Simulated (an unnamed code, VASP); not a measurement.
**Two plane-wave programs on Ge**

File INCAR:

```
ALGO = Normal ; EDIFF = 1E-6
ENCUT = 520 ; GGA = PS
ISIF = 2 ; ISMEAR = 0
LASPH = T ; LCHARG = F
LREAL = F ; LWAVE = F
NBANDS = 21 ; NELM = 60
PREC = Accurate ; SIGMA = 0.15
```

Contents of KPOINTS:

```
k-points
0
Gamma
  18 18 10
```

Contents of POSCAR:

```
Ge
1.0
    1.4880529250     -2.5946896100      0.0000000000
    1.4880529250      2.5946896100      0.0000000000
    0.0000000000      0.0000000000      4.7275957900
Ge
2
Direct
    0.5509326041      0.4490673959      0.2500000000
    0.3334466300      0.6665533700      0.7500000000
```

Input for the unnamed code:

```yaml
crystal:
  lattice:
    - [1.488052925, -2.59468961, 0.0]
    - [1.488052925, 2.59468961, 0.0]
    - [0.0, 0.0, 4.72759579]
  atoms:
    - { symbol: Ge, position: [0.5509326041, 0.4490673959, 0.25] }
    - { symbol: Ge, position: [0.33344663, 0.66655337, 0.75] }
basis:
  ecutwfc: 420
kpoints:
  mp_grid: { grid: [18, 18, 10] }
hamiltonian:
  xc: pbesol
scf:
  occupations: { method: gaussian, width: 0.15 }
output:
  forces: true
  stress: true
  eigenvalues: true
```

Alike in both runs: task single point; functional PBEsol; k mesh 18 × 18 × 10; occupations gaussian, width 0.15 eV; no spin polarisation.

|  | VASP | unnamed code |
| --- | --- | --- |
| version | VASP 6.6.1 | unnamed code |
| potentials or method | VASP PAW PBE potentials, release 64 (Ge_d) | scalar-relativistic, plane waves, PAW |
| plane-wave cutoff (eV) | 520 | 420 |
| valence electrons in the cell | 28 | 28 |

|  | VASP | unnamed code | unnamed code less VASP |
| --- | --- | --- | --- |
| gap on the k mesh at the Fermi level (eV) | none | none | - |
| pressure (GPa) | 1.1 | 1.0 | -0.05 |
| traceless stress, the component that is largest in VASP (GPa) | 4.21 | 4.24 | +0.024 |
| rms of the force components (eV/Å) | 0.028 | 0.029 | +0.0013 |

VASP's potentials were made for PBE, not for PBEsol. Atom by atom the forces differ by 0.001 eV/Å (rms over components). A gap of «none» marks a metal or a gap that the smearing closes.

Cost of the runs:

|  | unnamed code | VASP |
| --- | --- | --- |
| wall time | 13 s | not given |
| run on | 1 thread | 1 core |
| processor | Intel Xeon at 2.7 GHz | Intel Xeon 8259CL |
| launch command | `dft run input.yaml --threads 1 --pin off --max-ram 2560MiB --backend cpu --events-out ev --progress --plain --runs-dir out` | `mpirun -np 1 vasp_std > vasp.out` |

Each time is that of a single run on a host shared with other jobs, which can slow it. A time includes anything else that the run computed. The unnamed code was a development build.
